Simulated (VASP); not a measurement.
# BiAs (Fm-3m) in VASP: relaxation of cell and atoms with PBE

Aim: the relaxation of cell and atoms of BiAs with PBE.

All numbers are computed with VASP 6.6.1; they aren't measurements. Logs are shortened: lines on timing, memory, paths and dates and some standing lists are left out, and cuts for length are marked.

**1. The cell of the first run**

Symmetry: Fm-3m, No. 225, cubic system. The conventional cell has a = 5.840 Å, b = 5.840 Å, c = 5.840 Å, α = 90.00°, β = 90.00°, γ = 90.00°. Within 3.8 Å of Bi (site symmetry m-3m) lie 6 As at 2.92 Å. As (site symmetry m-3m) has 6 Bi at 2.92 Å within 3.8 Å.

The cell was generated, and may not be a known phase.

**2. Relaxation of cell and atoms, PBE**

INCAR

```
SYSTEM = BiAs
  PREC = Accurate
  ENCUT = 500
  EDIFF = 1E-7
  ISMEAR = 0
  SIGMA = 0.2
  LREAL = .FALSE.
  LASPH = .TRUE.
  NELM = 120
  ALGO = Normal
  ISIF = 3
  LWAVE = .FALSE.
  LCHARG = .FALSE.
  GGA = PE
  IBRION = 2
  NSW = 36
  EDIFFG = -0.08
  GGA_COMPAT = .FALSE.
  NELMIN = 4
```

KPOINTS

```
Automatic mesh
0
G
  6 6 6
  0 0 0
```

POSCAR

```
BiAs
1.0
    0.0000000000      2.9197878800      2.9197878800
    2.9197878800      0.0000000000      2.9197878800
    2.9197878800      2.9197878800      0.0000000000
Bi As
1 1
Direct
    0.5000000000      0.5000000000      0.5000000000
    0.0000000000      0.0000000000      0.0000000000
```

Potentials or basis: VASP PAW PBE potentials, release 64 (Bi_d, As).

The run is started by

```bash
> cat potpaw_PBE.64/Bi_d/POTCAR potpaw_PBE.64/As/POTCAR > POTCAR
> mpirun -np 1 vasp_std > vasp.out
```

OUTCAR:

```text
SYSTEM = BiAs
   PREC = Accurate
   ENCUT = 500
   EDIFF = 1E-7
   ISMEAR = 0
   LREAL = .FALSE.
   LASPH = .TRUE.
   NELM = 120
   ISIF = 3
   GGA = PE
   IBRION = 2
   NSW = 36
   EDIFFG = -0.08
   NELMIN = 4

 ion  position               nearest neighbor table
   1  0.500  0.500  0.500-   2 2.92   2 2.92   2 2.92   2 2.92   2 2.92   2 2.92
   2  0.000  0.000  0.000-   1 2.92   1 2.92   1 2.92   1 2.92   1 2.92   1 2.92

  LATTYP: Found a face centered cubic cell.
 ALAT       =     5.8395757600

  Lattice vectors:

 A1 = (   0.0000000000,   2.9197878800,   2.9197878800)
 A2 = (   2.9197878800,   0.0000000000,   2.9197878800)
 A3 = (   2.9197878800,   2.9197878800,   0.0000000000)

Analysis of symmetry for initial positions (statically):
=====================================================================
 Subroutine PRICEL returns:
 Original cell was already a primitive cell.

 Routine SETGRP: Setting up the symmetry group for a
 face centered cubic supercell.

 Subroutine GETGRP returns: Found 48 space group operations
 (whereof 48 operations were pure point group operations)
 out of a pool of 48 trial point group operations.

The static configuration has the point symmetry O_h .

Analysis of symmetry for dynamics (positions and initial velocities):
=====================================================================
 Subroutine PRICEL returns:
 Original cell was already a primitive cell.

 Routine SETGRP: Setting up the symmetry group for a
 face centered cubic supercell.

 Subroutine GETGRP returns: Found 48 space group operations
 (whereof 48 operations were pure point group operations)
 out of a pool of 48 trial point group operations.

The dynamic configuration has the point symmetry O_h .

 Subroutine INISYM returns: Found 48 space group operations
 (whereof 48 operations are pure point group operations),
 and found     1 'primitive' translations

----------------------------------------------------------------------------------------

                                     Primitive cell

  volume of cell :      49.7833

  direct lattice vectors                    reciprocal lattice vectors
     0.000000000  2.919787880  2.919787880    -0.171245317  0.171245317  0.171245317
     2.919787880  0.000000000  2.919787880     0.171245317 -0.171245317  0.171245317
     2.919787880  2.919787880  0.000000000     0.171245317  0.171245317 -0.171245317

  length of vectors
     4.129203619  4.129203619  4.129203619     0.296605589  0.296605589  0.296605589

  position of ions in fractional coordinates (direct lattice)
     0.500000000  0.500000000  0.500000000
     0.000000000  0.000000000  0.000000000
[... 63 lines left out ...]
   LNONCOLLINEAR =      F non collinear calculations
   LSORBIT =      F    spin-orbit coupling
   LASPH  =      T    aspherical Exc in radial PAW
   ENCUT  =  500.0 eV  36.75 Ry    6.06 a.u.   7.53  7.53  7.53*2*pi/ulx,y,z
   NELM   =    120;   NELMIN=  4; NELMDL= -5     # of ELM steps
   EDIFF  = 0.1E-06   stopping-criterion for ELM
   LREAL  =      F    real-space projection
   EDIFFG = -.8E-01   stopping-criterion for IOM
   NSW    =     36    number of steps for IOM
   IBRION =      2    ionic relax: 0-MD 1-quasi-New 2-CG
   NFREE  =      1    steps in history (QN), initial steepest desc. (CG)
   ISIF   =      3    stress and relaxation
   ISYM   =      2    0-nonsym 1-usesym 2-fastsym
   POTIM  = 0.5000    time-step for ionic-motion
   TEBEG  =    0.0;   TEEND  =   0.0 temperature during run
   PSTRESS=    0.0 pullay stress
   NELECT =      20.0000    total number of electrons
   NUPDOWN=      -1.0000    fix difference up-down
   EMIN   =  10.00;   EMAX   =-10.00  energy-range for DOS
   EFERMI =   0.00;   METHOD = LEGACY
   ISMEAR =     0;   SIGMA  =   0.20  broadening in eV -4-tet -1-fermi 0-gaus
   EFERMI_NEDOS =   21; number of points for ismear=-14 and -15
   IALGO  =     38    algorithm
   IMIX   =      4    mixing-type and parameters
     AMIX     =   0.40;   BMIX     =  1.00
     AMIX_MAG =   1.60;   BMIX_MAG =  1.00
  volume/ion in A,a.u.               =      24.89       167.98
  Fermi-wavevector in a.u.,A,eV,Ry     =   1.207972  2.282736 19.853571  1.459196
  Thomas-Fermi vector in A             =   2.343594
   LORBIT       =      0    0 simple, 1 ext, 2 COOP (PROOUT), +10 PAW based schemes
   GGA     = PE    functional components
   LHFCALC =     F    Hartree Fock is set to
   AEXX    =    0.0000 exact exchange contribution
   IVDW    =     0    specifies the selected vdW correction
   LEPSILON=     F    determine dielectric tensor
   LRPA    =     F    only Hartree local field effects (RPA)
 conjugate gradient relaxation of ions
 non-spin polarized calculation
 Gauss-broadening in eV      SIGMA  =   0.20
  energy-cutoff  :      500.00
  volume of cell :       49.78
 maximum number of plane-waves:      1283
   NGX = 15   NGY = 15   NGZ = 15

--------------------------------------- Ionic step        1  -------------------------------------------

 number of electron      20.0000009 magnetization

 Free energy of the ion-electron system (eV)
  ---------------------------------------------------
  ext. energy  EPLUGINS =         0.00000000
  ---------------------------------------------------
  free energy    TOTEN  =        -8.40293313 eV

  energy without entropy =       -8.38729776  energy(sigma->0) =       -8.39511545

 E-fermi :   7.3995     XC(G=0): -10.3664

 val. band max:        7.3665583671   @ k =  -0.1667   0.1667   0.0000
 cond. band min:       7.4825750385   @ k =   0.5000   0.0000   0.0000
 fundamental gap:      0.1160166714
 Fermi energy:         7.3994878247

 k-point     1 :       0.0000    0.0000    0.0000
  band No.  band energies     occupation
      1     -15.7832      2.00000
      2     -15.7832      2.00000
      3     -15.7799      2.00000
      4     -15.7799      2.00000
      5     -15.7799      2.00000
      6      -7.0482      2.00000
      7       1.3383      2.00000
      8       5.5899      2.00000
      9       5.5899      2.00000
     10       5.5899      2.00000
     11      11.3368      0.00000
     12      11.3368      0.00000
     13      11.3368      0.00000
     14      13.0676      0.00000
[... 324 lines left out ...]
--------------------------------------- Ionic step        3  -------------------------------------------

 number of electron      19.9999989 magnetization

 Free energy of the ion-electron system (eV)
  ---------------------------------------------------
  ext. energy  EPLUGINS =         0.00000000
  ---------------------------------------------------
  free energy    TOTEN  =        -8.51783328 eV

  energy without entropy =       -8.50133463  energy(sigma->0) =       -8.50958395

 E-fermi :   6.1347     XC(G=0):  -9.9039

 val. band max:        6.0840467185   @ k =   0.5000   0.0000   0.0000
 cond. band min:       6.2090408610   @ k =   0.5000   0.0000   0.0000
 fundamental gap:      0.1249941425
 Fermi energy:         6.1346593148

 k-point     1 :       0.0000    0.0000    0.0000
  band No.  band energies     occupation
      1     -16.9286      2.00000
      2     -16.9286      2.00000
      3     -16.9286      2.00000
      4     -16.9271      2.00000
      5     -16.9271      2.00000
      6      -7.4663      2.00000
      7      -0.4261      2.00000
      8       4.5954      2.00000
      9       4.5954      2.00000
     10       4.5954      2.00000
     11       9.7763      0.00000
     12       9.7763      0.00000
     13       9.7763      0.00000
     14      11.9231      0.00000
[... 282 lines left out ...]
  FREE ENERGIE OF THE ION-ELECTRON SYSTEM (eV)
  ---------------------------------------------------
  free  energy   TOTEN  =        -8.5178332775 eV

  energy  without entropy=       -8.5013346302  energy(sigma->0) =       -8.50958395

 reached required accuracy - stopping structural energy minimisation
```

CONTCAR:

```text
BiAs
   1.00000000000000
    -0.0000000000000000    3.0193430837471915    3.0193430837471915
     3.0193430837471911    0.0000000000000000    3.0193430837471915
     3.0193430837471911    3.0193430837471915    0.0000000000000000
  Bi              As
     1     1
Direct
     0.5000000000000000    0.5000000000000000    0.5000000000000000
     0.0000000000000000    0.0000000000000000    0.0000000000000000

  0.00000000E+00  0.00000000E+00  0.00000000E+00
  0.00000000E+00  0.00000000E+00  0.00000000E+00
```

It took 45 s on 1 thread of Intel Xeon 8481C, shared host; peak memory 0.17 GiB.

What came out:

- Free energy: -8.5178 eV
- Relaxed volume: 27.53 Å³/atom
- Relaxed cell: a = 4.270 Å, b = 4.270 Å, c = 4.270 Å, α = 60.00°, β = 60.00°, γ = 60.00°
- Space group after relaxing (to 0.1 Å): Fm-3m (No. 225)
- Energy gained by relaxing: 57.5 meV/atom
- Ionic steps: 3
- Pressure after relaxing: 0.0 GPa
- Band gap on the k mesh: 0.08 eV (least direct gap 0.15 eV)

Step by step:
```
step  energy change (eV)  largest force (eV/Å)  pressure (GPa)  volume (Å³)
   1              0.0000                0.0000            7.66        49.78
   2             -0.0697                0.0000           -3.57        58.86
   3             -0.1149                0.0000           -0.01        55.05
```

Final structure:
```
Bi As
1.0
     0.00000    3.01934    3.01934
     3.01934    0.00000    3.01934
     3.01934    3.01934    0.00000
Bi As
1 1
Direct
  0.50000 0.50000 0.50000
  0.00000 0.00000 0.00000
```

Caveat: the smearing spreads over this small gap; spin-orbit coupling is left out, which moves the levels of the heavy elements.

The gap in the log of VASP goes by the Fermi energy; the results here count the filled bands.